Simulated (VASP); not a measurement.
# Ho4S (P6/mmm) in VASP: a series of runs

Runs on Ho4S. Level: PBE. Tasks: single point.

Everything below comes from runs of VASP 6.6.1. Logs are shortened: lines on timing, memory, paths and dates and some standing lists are left out, and cuts for length are marked.

**1. The cell of the first run**

The structure is hexagonal, space group P6/mmm (No. 191). Conventional cell: a = 5.370 Å, b = 5.370 Å, c = 6.118 Å, α = 90.00°, β = 90.00°, γ = 120.00°. Ho (site symmetry 3m) has 5 Ho at 2.98 to 3.14 Å and 3 S at 3.44 Å within 3.9 Å. Within 4.5 Å of S (site symmetry 6/mmm) lie 12 Ho at 3.44 Å.

The cell was generated, and may not be a known phase.

**2. Single point, PBE**

File INCAR:

```
SYSTEM = Ho4S
PREC = Accurate
ENCUT = 500
EDIFF = 1E-6
ISMEAR = 0
SIGMA = 0.2
LREAL = .False.
LASPH = .True.
NELM = 200
ALGO = Normal
ISIF = 2
LWAVE = .False.
LCHARG = .True.
GGA = PE
LELF = .True.
LVHAR = .True.
NBANDS = 29
GGA_COMPAT = .False.
LMAXMIX = 6
```

File KPOINTS:

```
Automatic mesh
0
Gamma
  4 4 3
  0 0 0
```

File POSCAR:

```
Ho4S
1.0
    5.3703709008     -0.0000000032      0.0000000000
   -2.6851854476      4.6508776294      0.0000000000
    0.0000000000      0.0000000000      6.1184231203
Ho S
4 1
Direct
    0.3333333333      0.6666666667      0.7431609103
    0.6666666667      0.3333333333      0.7431609103
    0.6666666667      0.3333333333      0.2568390897
    0.3333333333      0.6666666667      0.2568390897
    0.0000000000      0.0000000000      0.5000000000
```

Potentials or basis: VASP PAW PBE potentials, release 64 (Ho_3, S), 4f in core.

Launch:

```console
cat potpaw_PBE.64/Ho_3/POTCAR potpaw_PBE.64/S/POTCAR > POTCAR
mpirun -np 1 vasp_std > vasp.out
```

OUTCAR:

```text
SYSTEM = Ho4S
   PREC = Accurate
   ENCUT = 500
   EDIFF = 1E-6
   ISMEAR = 0
   LREAL = .False.
   LASPH = .True.
   NELM = 200
   ISIF = 2
   GGA = PE

 ion  position               nearest neighbor table
   1  0.333  0.667  0.743-   4 2.98   2 3.10   2 3.10   2 3.10   4 3.14
   2  0.667  0.333  0.743-   3 2.98   1 3.10   1 3.10   1 3.10   3 3.14
   3  0.667  0.333  0.257-   2 2.98   4 3.10   4 3.10   4 3.10   2 3.14
   4  0.333  0.667  0.257-   1 2.98   3 3.10   3 3.10   3 3.10   1 3.14
   5  0.000  0.000  0.500-

  LATTYP: Found a hexagonal cell.
 ALAT       =     5.3703709008
 C/A-ratio  =     1.1392924685

  Lattice vectors:

 A1 = (   5.3703709008,  -0.0000000032,   0.0000000000)
 A2 = (  -2.6851854476,   4.6508776294,   0.0000000000)
 A3 = (   0.0000000000,   0.0000000000,   6.1184231203)

Analysis of symmetry for initial positions (statically):
=====================================================================
 Subroutine PRICEL returns:
 Original cell was already a primitive cell.

 Routine SETGRP: Setting up the symmetry group for a
 hexagonal supercell.

 Subroutine GETGRP returns: Found 24 space group operations
 (whereof 24 operations were pure point group operations)
 out of a pool of 24 trial point group operations.

The static configuration has the point symmetry D_6h.

Analysis of symmetry for dynamics (positions and initial velocities):
=====================================================================
 Subroutine PRICEL returns:
 Original cell was already a primitive cell.

 Routine SETGRP: Setting up the symmetry group for a
 hexagonal supercell.

 Subroutine GETGRP returns: Found 24 space group operations
 (whereof 24 operations were pure point group operations)
 out of a pool of 24 trial point group operations.

The dynamic configuration has the point symmetry D_6h.

 Subroutine INISYM returns: Found 24 space group operations
 (whereof 24 operations are pure point group operations),
 and found     1 'primitive' translations

----------------------------------------------------------------------------------------

                                     Primitive cell

  volume of cell :     152.8195

  direct lattice vectors                    reciprocal lattice vectors
     5.370370901 -0.000000003  0.000000000     0.186206878  0.107506591  0.000000000
    -2.685185448  4.650877629  0.000000000     0.000000000  0.215013182  0.000000000
[... 75 lines left out ...]
   LREAL  =      F    real-space projection
   EDIFFG = 0.1E-04   stopping-criterion for IOM
   NSW    =      0    number of steps for IOM
   IBRION =     -1    ionic relax: 0-MD 1-quasi-New 2-CG
   NFREE  =      0    steps in history (QN), initial steepest desc. (CG)
   ISIF   =      2    stress and relaxation
   ISYM   =      2    0-nonsym 1-usesym 2-fastsym
   POTIM  = 0.5000    time-step for ionic-motion
   TEBEG  =    0.0;   TEEND  =   0.0 temperature during run
   PSTRESS=    0.0 pullay stress
   NELECT =      42.0000    total number of electrons
   NUPDOWN=      -1.0000    fix difference up-down
   EMIN   =  10.00;   EMAX   =-10.00  energy-range for DOS
   EFERMI =   0.00;   METHOD = LEGACY
   ISMEAR =     0;   SIGMA  =   0.20  broadening in eV -4-tet -1-fermi 0-gaus
   EFERMI_NEDOS =   21; number of points for ismear=-14 and -15
   IALGO  =     38    algorithm
   IMIX   =      4    mixing-type and parameters
     AMIX     =   0.40;   BMIX     =  1.00
     AMIX_MAG =   1.60;   BMIX_MAG =  1.00
  volume/ion in A,a.u.               =      30.56       206.26
  Fermi-wavevector in a.u.,A,eV,Ry     =   1.064384  2.011394 15.414223  1.132913
  Thomas-Fermi vector in A             =   2.199901
   LORBIT       =      0    0 simple, 1 ext, 2 COOP (PROOUT), +10 PAW based schemes
   GGA     = PE    functional components
   LHFCALC =     F    Hartree Fock is set to
   AEXX    =    0.0000 exact exchange contribution
   IVDW    =     0    specifies the selected vdW correction
   LEPSILON=     F    determine dielectric tensor
   LRPA    =     F    only Hartree local field effects (RPA)
 non-spin polarized calculation
 Gauss-broadening in eV      SIGMA  =   0.20
  energy-cutoff  :      500.00
  volume of cell :      152.82
 maximum number of plane-waves:      3898
 NGX is ok and might be reduce to    40
   NGX = 19   NGY = 19   NGZ = 23

 number of electron      42.0000006 magnetization

 Free energy of the ion-electron system (eV)
  ---------------------------------------------------
  ext. energy  EPLUGINS =         0.00000000
  ---------------------------------------------------
  free energy    TOTEN  =       -19.30729106 eV

  energy without entropy =      -19.17508562  energy(sigma->0) =      -19.24118834

 E-fermi :   2.9440     XC(G=0):  -9.4642

 val. band max:        2.8771304324   @ k =   0.5000   0.0000   0.0000
 cond. band min:       2.9464415887   @ k =   0.2500   0.2500   0.0000
 fundamental gap:      0.0693111563
 Fermi energy:         2.9439975796

 k-point     1 :       0.0000    0.0000    0.0000
  band No.  band energies     occupation
      1     -21.9955      2.00000
      2     -21.8133      2.00000
      3     -21.8133      2.00000
      4     -21.7671      2.00000
      5     -21.6524      2.00000
      6     -21.6524      2.00000
[... 245 lines left out ...]
     28       4.4840      0.00000
     29       5.5361      0.00000

------------------------ aborting loop because EDIFF is reached ----------------------------------------

  FORCE on cell =-STRESS in cart. coord.  units (eV):
  Direction    XX          YY          ZZ          XY          YZ          ZX
  --------------------------------------------------------------------------------------
  -------------------------------------------------------------------------------------
  Total        0.3619510      0.3619510      0.4712588      0.0000000      0.0000000     -0.0000000
  in kB        3.7947366      3.7947366      4.9407328      0.0000000      0.0000000     -0.0000000
  external PRESSURE =       4.1767353 kB  Pullay stress =       0.0000000 kB

 VOLUME and BASIS-vectors are now :
 -----------------------------------------------------------------------------
  energy-cutoff  :      500.00
  volume of cell :      152.82
      direct lattice vectors                 reciprocal lattice vectors
     5.370370901 -0.000000003  0.000000000     0.186206878  0.107506591  0.000000000
    -2.685185448  4.650877629  0.000000000     0.000000000  0.215013182  0.000000000
     0.000000000  0.000000000  6.118423120     0.000000000  0.000000000  0.163440805

 POSITION                                       TOTAL-FORCE (eV/Angst)
 -----------------------------------------------------------------------------------
      0.00000      3.10059      4.54697         0.000000     -0.000000      0.020533
      2.68519      1.55029      4.54697        -0.000000      0.000000      0.020533
      2.68519      1.55029      1.57145        -0.000000     -0.000000     -0.020533
      0.00000      3.10059      1.57145         0.000000     -0.000000     -0.020533
      0.00000      0.00000      3.05921         0.000000      0.000000      0.000000
 -----------------------------------------------------------------------------------
    total drift:                                0.000000     -0.000000      0.000000

  FREE ENERGIE OF THE ION-ELECTRON SYSTEM (eV)
  ---------------------------------------------------
  free  energy   TOTEN  =       -19.3072910611 eV

  energy  without entropy=      -19.1750856150  energy(sigma->0) =      -19.24118834
```

OSZICAR:

```text
N       E                     dE             d eps       ncg     rms          rms(c)
DAV:   1     0.365267422307E+03    0.36527E+03   -0.16853E+04   504   0.130E+03
DAV:   2     0.217051057413E+02   -0.34356E+03   -0.33685E+03   680   0.714E+02
DAV:   3    -0.134448722589E+02   -0.35150E+02   -0.33154E+02   736   0.168E+02
DAV:   4    -0.190571202845E+02   -0.56122E+01   -0.51512E+01   864   0.506E+01
DAV:   5    -0.194093976702E+02   -0.35228E+00   -0.33843E+00   816   0.962E+00    0.271E+01
DAV:   6    -0.193114158302E+02    0.97982E-01   -0.41513E-01   840   0.438E+00    0.159E+01
DAV:   7    -0.193089095470E+02    0.25063E-02   -0.20904E-01   800   0.303E+00    0.104E+00
DAV:   8    -0.193075373495E+02    0.13722E-02   -0.12796E-02   784   0.853E-01    0.455E-01
DAV:   9    -0.193072447497E+02    0.29260E-03   -0.22509E-03   800   0.289E-01    0.737E-02
DAV:  10    -0.193072652025E+02   -0.20453E-04   -0.14784E-04   776   0.101E-01    0.335E-02
DAV:  11    -0.193072874221E+02   -0.22220E-04   -0.31874E-05   632   0.341E-02    0.664E-03
DAV:  12    -0.193072902413E+02   -0.28192E-05   -0.36395E-06   624   0.154E-02    0.356E-03
DAV:  13    -0.193072910611E+02   -0.81981E-06   -0.15487E-06   520   0.935E-03
   1 F= -.19307291E+02 E0= -.19241188E+02  d E =-.132205E+00
```

Run time: 47 s. Hardware: 1 thread of Intel Xeon Platinum 8175M at 2.50GHz (Skylake/Cascade Lake), shared host; peak memory 0.25 GiB.

Results:

| Quantity | Value |
| --- | --- |
| Free energy | -19.3073 eV |
| Pressure | 0.4 GPa |
| Largest force | 0.021 eV/Å |
| Band gap on the k mesh | zero (bands 21 and 22 overlap by 0.40 eV) |

Forces on the atoms (eV/Å):
```
Ho   0.000  0.000  0.021
Ho   0.000  0.000  0.021
Ho   0.000  0.000 -0.021
Ho   0.000  0.000 -0.021
S    0.000  0.000  0.000
```

Caveat: spin-orbit coupling is left out, which moves the levels of the heavy elements; the 4f electrons are frozen in the core, so they carry no moment and show no levels; the run has no spin polarisation. With open d or f shells a metallic result of PBE can be an artefact of self-interaction; +U or a hybrid may open a gap.

**3. Single point, PBE**

This run uses another cell than the first one, of 32.82 Å³/atom.

File INCAR:

```
PREC = Accurate
ENCUT = 500
EDIFF = 1E-6
ISMEAR = 0
SIGMA = 0.2
LREAL = F
LASPH = T
NELM = 200
ALGO = Normal
ISIF = 2
LWAVE = F
LCHARG = T
GGA = PE
LELF = T
LVHAR = T
NBANDS = 29
GGA_COMPAT = F
LMAXMIX = 6
```

File KPOINTS:

```
regular mesh
0
Gamma
  4 4 3
```

File POSCAR:

```
Ho4S
1.0
    6.1779321448      0.0000000033      0.0000000000
   -3.0889660753      5.3502461786      0.0000000000
    0.0000000000      0.0000000000      4.9651484591
Ho S
4 1
Direct
    0.5000000000      0.0000000000      0.5000000000
    0.0000000000      0.5000000000      0.5000000000
    0.5000000000      0.5000000000      0.5000000000
    0.0000000000      0.0000000000      0.0000000000
    0.0000000000      0.0000000000      0.5000000000
```

Potentials or basis: VASP PAW PBE potentials, release 64 (Ho_3, S), 4f in core.

Launch:

```console
cat potpaw_PBE.64/Ho_3/POTCAR potpaw_PBE.64/S/POTCAR > POTCAR
mpirun -np 1 vasp_std > vasp.out
```

Wall time 55 s (1 thread of Intel Xeon Platinum 8175M at 2.50GHz (Skylake/Cascade Lake), shared host); peak memory 0.27 GiB.

Results (log left out):

```yaml
Free_energy: -21.9981 eV
Pressure: 0.4 GPa
Band_gap_on_the_k_mesh: zero (bands 21 and 22 overlap by 1.02 eV)
```

Stress tensor (GPa, compression positive):
```
0.43 0.00 0.00
0.00 0.43 0.00
0.00 0.00 0.21
```

Levels at points of the mesh, in eV from the Fermi level:
| k point | band 19 | band 20 | band 21 | band 22 | band 23 | band 24 |
| --- | --- | --- | --- | --- | --- | --- |
| (0.00, 0.00, 0.00) | -1.36 | -1.36 | -0.59 | -0.59 | -0.17 | 0.85 |
| (0.50, 0.00, 0.00) | -0.09 | -0.04 | 0.43 | 0.53 | 0.69 | 0.80 |

Caveat: the k points lie up to 0.42 Å⁻¹ apart, too coarse for converged energies and pressures of a metal; spin-orbit coupling is left out, which moves the levels of the heavy elements; the 4f electrons are frozen in the core, so they carry no moment and show no levels; the run has no spin polarisation.

The gap in the log of VASP goes by the Fermi energy; the results here count the filled bands.